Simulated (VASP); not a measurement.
# RaS in VASP: further runs, part 2 of 2

VASP 6.6.1.

## (3) Relaxation of shape and atoms at fixed volume, r2SCAN (38.15 Å³/atom)

Input file POSCAR:

```
RaS
1.0
    4.5935288243      0.0000000000      0.0000000000
   -2.2967644121      3.9781126548      0.0000000000
    0.0000000000      0.0000000000      4.1756591749
Ra S
1 1
Direct
    0.0000000000      0.0000000000      0.0000000000
    0.6666666667      0.3333333333      0.5000000000
```

Input file INCAR.step1:

```
SYSTEM = RaS
  ALGO = Normal
  EDIFF = 1E-4
  ENCUT = 600
  GGA = PE
  ISMEAR = 0
  LASPH = .True.
  LCHARG = .False.
  LREAL = .False.
  LWAVE = .True.
  NELM = 100
  PREC = Accurate
  SIGMA = 0.05
```

Input file INCAR.step2:

```
SYSTEM = RaS
  ALGO = Normal
  EDIFF = 1E-6
  EDIFFG = -0.01
  ENCUT = 600
  IBRION = 2
  ISIF = 4
  ISMEAR = 0
  ISTART = 1
  LASPH = .True.
  LCHARG = .False.
  LMIXTAU = .True.
  LREAL = .False.
  LWAVE = .False.
  METAGGA = R2SCAN
  NELM = 100
  NSW = 60
  PREC = Accurate
  SIGMA = 0.05
```

Input file KPOINTS:

```
k-points
0
Gamma
  6 6 6
  0 0 0
```

Potentials or basis: VASP PAW PBE potentials, release 64 (Ra_sv, S).

The run is started by

```sh
cat potpaw_PBE.64/Ra_sv/POTCAR potpaw_PBE.64/S/POTCAR > POTCAR
cp INCAR.step1 INCAR
mpirun -np 1 vasp_std > vasp.out
cp INCAR.step2 INCAR
mpirun -np 1 vasp_std > vasp.out
```

It took 91 s on 1 thread of Intel Xeon 6975P-C (Granite Rapids), shared host; peak memory 0.28 GiB.

It converged, with:

| Quantity | Value |
| --- | --- |
| Free energy | -76.7114 eV |
| Energy gained by relaxing | 0.1 meV/atom |
| Ionic steps | 2 |
| Pressure after relaxing | -2.3 GPa |
| Band gap on the k mesh | 2.37 eV |

The path:
```csv
step,energy change (eV),largest force (eV/Å),pressure (GPa),volume (Å³)
1,0.0000,0.0000,-2.27,76.30
2,-0.0002,0.0000,-2.34,76.30
```

Final structure:
```yaml
crystal:
  lattice:
    - [4.59891, 0.00000, 0.00000]
    - [-2.29946, 3.98277, 0.00000]
    - [0.00000, 0.00000, 4.16589]
  atoms:
    - { symbol: Ra, position: [0.00000, 0.00000, 0.00000] }
    - { symbol: S, position: [0.66667, 0.33333, 0.50000] }
```

Levels at points of the mesh, in eV from the valence-band top:
```tsv
k point	band 4	band 5	band 6	band 7	band 8	band 9	band 10	band 11	band 12
(0.00, 0.00, 0.00)	-10.69	-10.52	-0.66	-0.66	0.00	2.37	3.03	6.10	6.10
(0.50, 0.00, 0.00)	-10.43	-9.70	-1.77	-0.53	-0.37	2.87	5.66	6.40	6.87
(0.00, 0.00, 0.50)	-10.59	-9.41	-2.20	-0.60	-0.60	4.72	4.74	4.74	5.46
(0.50, 0.00, 0.50)	-10.69	-10.43	-1.32	-1.04	-0.96	3.97	5.25	7.86	7.90
```

Caveat: the PAW data sets were made with another functional, which shifts forces and pressure a little; spin-orbit coupling is left out, which moves the levels of the heavy elements. A k mesh can miss the band edges.

## (4) Single point, r2SCAN

This run uses another cell than the first one, of 35.66 Å³/atom.

Input file POSCAR:

```
RaS
1.0
    4.4842666602      0.0000000000     -0.0224213333
   -2.2421333301      3.8834888451      0.0112106667
   -0.0204748770      0.0000000000      4.0949753985
Ra S
1 1
Direct
    0.0000000000      0.0000000000      0.0000000000
    0.6666666667      0.3333333333      0.5000000000
```

Input file INCAR.step1:

```
SYSTEM = RaS
PREC = Accurate ; ENCUT = 520
ISMEAR = 0 ; SIGMA = 0.05
LREAL = .False. ; LASPH = .True.
NELM = 100 ; NBANDS = 15
GGA = PE ; ALGO = Normal
EDIFF = 1E-4 ; LWAVE = .True.
LCHARG = .False.
```

Input file INCAR.step2:

```
SYSTEM = RaS
PREC = Accurate ; ENCUT = 520
EDIFF = 1E-6 ; ISMEAR = 0
SIGMA = 0.05 ; LREAL = .False.
LASPH = .True. ; NELM = 100
ALGO = Normal ; ISIF = 2
LWAVE = .False. ; LCHARG = .True.
METAGGA = R2SCAN ; LMIXTAU = .True.
LELF = .True. ; LVHAR = .True.
NBANDS = 15 ; ISTART = 1
```

Input file KPOINTS:

```
regular mesh
0
Gamma
  6 6 6
  0 0 0
```

The run is started by

```sh
cat potpaw_PBE.64/Ra_sv/POTCAR potpaw_PBE.64/S/POTCAR > POTCAR
cp INCAR.step1 INCAR
mpirun -np 1 vasp_std > vasp.out
cp INCAR.step2 INCAR
mpirun -np 1 vasp_std > vasp.out
```

Wall time 2 min (1 thread of Intel Xeon 6975P-C (Granite Rapids), shared host); peak memory 0.27 GiB.

Results (log left out):

```
Free energy            : -76.7496 eV
Pressure               : -0.1 GPa
Band gap on the k mesh : 2.44 eV
```

Stress tensor (GPa, compression positive):
```
-0.02  0.00  0.15
 0.00 -0.02  0.00
 0.15  0.00 -0.11
```

Levels at points of the mesh, in eV from the valence-band top:
| k point | band 4 | band 5 | band 6 | band 7 | band 8 | band 9 | band 10 | band 11 | band 12 | band 13 |
| --- | --- | --- | --- | --- | --- | --- | --- | --- | --- | --- |
| (0.00, 0.00, 0.00) | -10.50 | -10.34 | -0.72 | -0.72 | 0.00 | 2.44 | 3.12 | 6.27 | 6.28 | 7.87 |
| (0.50, 0.00, 0.00) | -10.21 | -9.53 | -1.88 | -0.65 | -0.36 | 2.82 | 5.98 | 6.65 | 7.03 | 7.10 |
| (0.00, 0.50, 0.00) | -10.21 | -9.53 | -1.88 | -0.65 | -0.36 | 2.82 | 5.98 | 6.65 | 7.04 | 7.10 |
| (0.00, 0.00, 0.50) | -10.37 | -9.18 | -2.37 | -0.68 | -0.68 | 4.79 | 4.79 | 4.85 | 5.57 | 5.57 |
| (0.50, 0.00, 0.50) | -10.51 | -10.42 | -1.39 | -1.16 | -1.01 | 4.12 | 5.46 | 8.18 | 8.27 | 8.89 |
| (0.00, 0.50, 0.50) | -10.52 | -10.42 | -1.39 | -1.16 | -1.01 | 4.12 | 5.46 | 8.18 | 8.27 | 8.90 |

Caveat: the PAW data sets were made with another functional, which shifts forces and pressure a little; spin-orbit coupling is left out, which moves the levels of the heavy elements. A k mesh can miss the band edges.

## (5) Single point, r2SCAN (36.37 Å³/atom)

This run uses another cell than the first one, of 36.37 Å³/atom.

Input file POSCAR:

```
RaS
1.0
    4.5208341743      0.0000000000      0.0000000000
   -2.2604170871      3.9151572413      0.0000000000
    0.0000000000      0.0000000000      4.1095774993
Ra S
1 1
Direct
    0.0000000000      0.0000000000      0.0000000000
    0.6666666667      0.3333333333      0.5000000000
```

Input file INCAR.step1:

```
SYSTEM = RaS
PREC = Accurate ; ENCUT = 520
ISMEAR = 0 ; SIGMA = 0.05
LREAL = .FALSE. ; LASPH = .TRUE.
NELM = 100 ; NBANDS = 15
GGA = PE ; ALGO = Normal
EDIFF = 1E-4 ; LWAVE = .TRUE.
LCHARG = .FALSE.
```

Input file INCAR.step2:

```
SYSTEM = RaS
PREC = Accurate ; ENCUT = 520
EDIFF = 1E-7 ; ISMEAR = 0
SIGMA = 0.05 ; LREAL = .FALSE.
LASPH = .TRUE. ; NELM = 100
ALGO = Normal ; ISIF = 2
LWAVE = .FALSE. ; LCHARG = .FALSE.
METAGGA = R2SCAN ; LMIXTAU = .TRUE.
NBANDS = 15 ; ISTART = 1
```

Input file KPOINTS:

```
Automatic mesh
0
G
  6 6 6
  0 0 0
```

The run is started by

```sh
cat potpaw_PBE.64/Ra_sv/POTCAR potpaw_PBE.64/S/POTCAR > POTCAR
cp INCAR.step1 INCAR
mpirun -np 1 vasp_std > vasp.out
cp INCAR.step2 INCAR
mpirun -np 1 vasp_std > vasp.out
```

Wall time 62 s (1 thread of Intel Xeon 6975P-C (Granite Rapids), shared host); peak memory 0.23 GiB.

Results (log left out):

- Free energy: -76.7465 eV
- Pressure: -0.8 GPa
- Band gap on the k mesh: 2.43 eV

Stress tensor (GPa, compression positive):
```
-0.79  0.00  0.00
 0.00 -0.79  0.00
 0.00  0.00 -0.71
```

Levels at points of the mesh, in eV from the valence-band top:
| k point | band 4 | band 5 | band 6 | band 7 | band 8 | band 9 | band 10 | band 11 | band 12 | band 13 |
| --- | --- | --- | --- | --- | --- | --- | --- | --- | --- | --- |
| (0.00, 0.00, 0.00) | -10.56 | -10.39 | -0.71 | -0.71 | 0.00 | 2.43 | 3.07 | 6.22 | 6.22 | 7.83 |
| (0.50, 0.00, 0.00) | -10.28 | -9.59 | -1.85 | -0.61 | -0.37 | 2.83 | 5.87 | 6.58 | 6.99 | 7.07 |
| (0.00, 0.00, 0.50) | -10.44 | -9.26 | -2.32 | -0.67 | -0.67 | 4.77 | 4.77 | 4.82 | 5.52 | 5.52 |
| (0.50, 0.00, 0.50) | -10.57 | -10.44 | -1.38 | -1.13 | -1.00 | 4.07 | 5.39 | 8.09 | 8.13 | 8.74 |

Caveat: the PAW data sets were made with another functional, which shifts forces and pressure a little; spin-orbit coupling is left out, which moves the levels of the heavy elements.

## (6) Relaxation of shape and atoms at fixed volume, r2SCAN (36.37 Å³/atom)

This run uses another cell than the first one, of 36.37 Å³/atom.

Input file POSCAR:

```
RaS
1.0
    4.5139646559      0.0000000000      0.0000000000
   -2.2569823279      3.9092080638      0.0000000000
    0.0000000000      0.0000000000      4.1220952312
Ra S
1 1
Direct
    0.0000000000      0.0000000000      0.0000000000
    0.6666666667      0.3333333333      0.5000000000
```

Input file INCAR.step1:

```
SYSTEM = RaS
  ALGO = Normal
  EDIFF = 1E-4
  ENCUT = 600
  GGA = PE
  ISMEAR = 0
  LASPH = .TRUE.
  LCHARG = .FALSE.
  LREAL = .FALSE.
  LWAVE = .TRUE.
  NELM = 100
  PREC = Accurate
  SIGMA = 0.05
```

Input file INCAR.step2:

```
SYSTEM = RaS
  ALGO = Normal
  EDIFF = 1E-6
  EDIFFG = -0.01
  ENCUT = 600
  IBRION = 2
  ISIF = 4
  ISMEAR = 0
  ISTART = 1
  LASPH = .TRUE.
  LCHARG = .FALSE.
  LMIXTAU = .TRUE.
  LREAL = .FALSE.
  LWAVE = .FALSE.
  METAGGA = R2SCAN
  NELM = 100
  NSW = 60
  PREC = Accurate
  SIGMA = 0.05
```

Input file KPOINTS:

```
k-points
0
G
  6 6 6
  0 0 0
```

Potentials or basis: VASP PAW PBE potentials, release 64 (Ra_sv, S).

The run is started by

```sh
cat potpaw_PBE.64/Ra_sv/POTCAR potpaw_PBE.64/S/POTCAR > POTCAR
cp INCAR.step1 INCAR
mpirun -np 1 vasp_std > vasp.out
cp INCAR.step2 INCAR
mpirun -np 1 vasp_std > vasp.out
```

Wall time 2.9 min (1 thread of AMD EPYC 7R13 (Zen 3), shared host); peak memory 0.22 GiB.

Results (log left out):

```
Free energy               : -76.7455 eV
Energy gained by relaxing : 0.1 meV/atom
Ionic steps               : 2
Pressure after relaxing   : -0.8 GPa
Band gap on the k mesh    : 2.43 eV
```

The path:
```tsv
step	energy change (eV)	largest force (eV/Å)	pressure (GPa)	volume (Å³)
1	0.0000	0.0000	-0.84	72.74
2	-0.0001	0.0000	-0.80	72.74
```

Final structure:
```
Ra S
1.0
     4.51881    0.00000    0.00000
    -2.25941    3.91341    0.00000
     0.00000    0.00000    4.11325
Ra S
1 1
Direct
  0.00000 0.00000 0.00000
  0.66667 0.33333 0.50000
```

Levels at points of the mesh, in eV from the valence-band top:
```tsv
k point	band 5	band 6	band 7	band 8	band 9	band 10	band 11	band 12
(0.00, 0.00, 0.00)	-10.39	-0.70	-0.70	0.00	2.43	3.08	6.22	6.22
(0.50, 0.00, 0.00)	-9.58	-1.85	-0.61	-0.37	2.84	5.88	6.58	6.99
(0.00, 0.00, 0.50)	-9.25	-2.32	-0.66	-0.66	4.77	4.77	4.81	5.53
(0.50, 0.00, 0.50)	-10.43	-1.37	-1.12	-1.00	4.07	5.40	8.10	8.14
```

Caveat: the PAW data sets were made with another functional, which shifts forces and pressure a little; spin-orbit coupling is left out, which moves the levels of the heavy elements.

## (7) Overview

| task | cell | cutoff (eV) | gap on the mesh (eV) | pressure (GPa) |
| --- | --- | --- | --- | --- |
| single point | a = 4.601, b = 4.601, c = 4.162 Å, angles 90.0, 90.0, 120.0°, 2 atoms | 520 | 2.37 | -2.3 |
| relaxation of shape and atoms at fixed volume | relaxed from a = 4.594, b = 4.594, c = 4.176 Å, angles 90.0, 90.0, 120.0°, 2 atoms | 600 | 2.37 | -2.3 |
| single point | a = 4.484, b = 4.484, c = 4.095 Å, angles 89.7, 90.6, 120.0°, 2 atoms | 520 | 2.44 | -0.1 |
| single point | a = 4.521, b = 4.521, c = 4.110 Å, angles 90.0, 90.0, 120.0°, 2 atoms | 520 | 2.43 | -0.8 |
| relaxation of shape and atoms at fixed volume | relaxed from a = 4.514, b = 4.514, c = 4.122 Å, angles 90.0, 90.0, 120.0°, 2 atoms | 600 | 2.43 | -0.8 |

Alike in all rows: level r2SCAN; potentials or basis VASP PAW PBE potentials, release 64 (Ra_sv, S); no spin polarisation; k mesh 6 × 6 × 6; smearing gaussian 0.05 eV.

Caveats: the PAW data sets were made with another functional, which shifts forces and pressure a little; spin-orbit coupling is left out, which moves the levels of the heavy elements.

Absolute energies hang on the potentials; compare differences alone.
